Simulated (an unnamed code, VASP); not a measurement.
## Ca3Si2N: VASP beside the unnamed code

File INCAR:

```
PREC     = Accurate       # precision mode
ENCUT    = 600            # plane-wave cutoff, eV
EDIFF    = 1E-6           # SCF threshold, eV
ISMEAR   = 0              # smearing method
SIGMA    = 0.1            # smearing width, eV
LREAL    = F              # projectors in reciprocal space
LASPH    = T              # aspherical terms in the spheres
NELM     = 100            # most SCF steps
ALGO     = Normal         # electronic algorithm
ISIF     = 3              # what is computed and relaxed
LWAVE    = F              # write WAVECAR
LCHARG   = F              # write CHGCAR
GGA      = PE             # functional
IBRION   = 2              # ionic algorithm
NSW      = 90             # ionic steps
EDIFFG   = -0.04          # ionic threshold
```

KPOINTS

```
Automatic mesh
0
Gamma
  4 4 4
```

The input POSCAR:

```
Ca3Si2N
1.0
    0.0000000000      4.4219330000      5.0079182200
    2.5648887500      0.0000000000      5.0079182200
    2.5648887500      4.4219330000      0.0000000000
Ca Si N
3 2 1
Direct
    0.6689643800      0.3310356200      0.6689643800
    0.3310356200      0.6689643800      0.3310356200
    0.0000000000      0.0000000000      0.0000000000
    0.0000000000      0.5000000000      0.0000000000
    0.5000000000      0.0000000000      0.5000000000
    0.5000000000      0.5000000000      0.5000000000
```

Input for the unnamed code:

```yaml
crystal:
  lattice:
    - [0.0, 4.421933, 5.00791822]
    - [2.56488875, 0.0, 5.00791822]
    - [2.56488875, 4.421933, 0.0]
  atoms:
    - { symbol: Ca, position: [0.66896438, 0.33103562, 0.66896438] }
    - { symbol: Ca, position: [0.33103562, 0.66896438, 0.33103562] }
    - { symbol: Ca, position: [0.0, 0.0, 0.0] }
    - { symbol: Si, position: [0.0, 0.5, 0.0] }
    - { symbol: Si, position: [0.5, 0.0, 0.5] }
    - { symbol: "N", position: [0.5, 0.5, 0.5] }
basis:
  ecutwfc: 420
kpoints:
  mp_grid: { grid: [4, 4, 4] }
hamiltonian:
  xc: pbe
scf:
  occupations: { method: gaussian, width: 0.1 }
  lower_state_search: "off"
output:
  forces: true
  stress: true
  eigenvalues: true
relax:
  adjacent_minimum: "off"
  f_tol: 0.04
  max_steps: 70
  cell: { stress_tol: 0.4 }
```

Alike in both runs: task relaxation of cell and atoms; functional PBE; k mesh 4 × 4 × 4; occupations gaussian, width 0.1 eV; no spin polarisation.

```csv
,VASP,unnamed code
version,VASP 6.6.1,unnamed code
potentials or method,"VASP PAW PBE potentials, release 64 (Ca_sv, Si, N), cutoff 600 eV","scalar-relativistic, plane waves, PAW"
valence electrons in the cell,43,43
```

```csv
,VASP,unnamed code,unnamed code less VASP
"gap on the k mesh at the Fermi level, each at its own relaxed structure (eV)",none,none,-
relaxed volume (Å³/atom),29.32,31.93,+2.604
relaxed length of the cell vector where the two differ most in proportion (Å),7.243,7.880,+0.6371
```

A gap of «none» marks a metal or a gap that the smearing closes. One of these differences is far larger than is usual between the two programs; its cause wasn't traced.

The k mesh is coarse, so the values compare programs but aren't converged. Noted on VASP's run: the volume moved by over 15 %.

How long it took:

|  | VASP | unnamed code |
| --- | --- | --- |
| wall time | not given | 205 s |
| run on | 1 core | 1 thread |
| processor | Intel Xeon Platinum 8488C (Sapphire Rapids) | Intel Xeon at 2.5 GHz (Skylake/Cascade Lake) |
| launch command | `mpirun -np 1 vasp_std > vasp.out` | `dft run input.yaml --threads 1 --pin off --max-ram 2560MiB --backend cpu --events-out ev --progress --plain --runs-dir out` |

Each time is that of a single run on a shared host, so it is rough. The unnamed code's time covers its whole relaxation, of 23 steps. The unnamed code was a development build. These times show the scale of the cost.
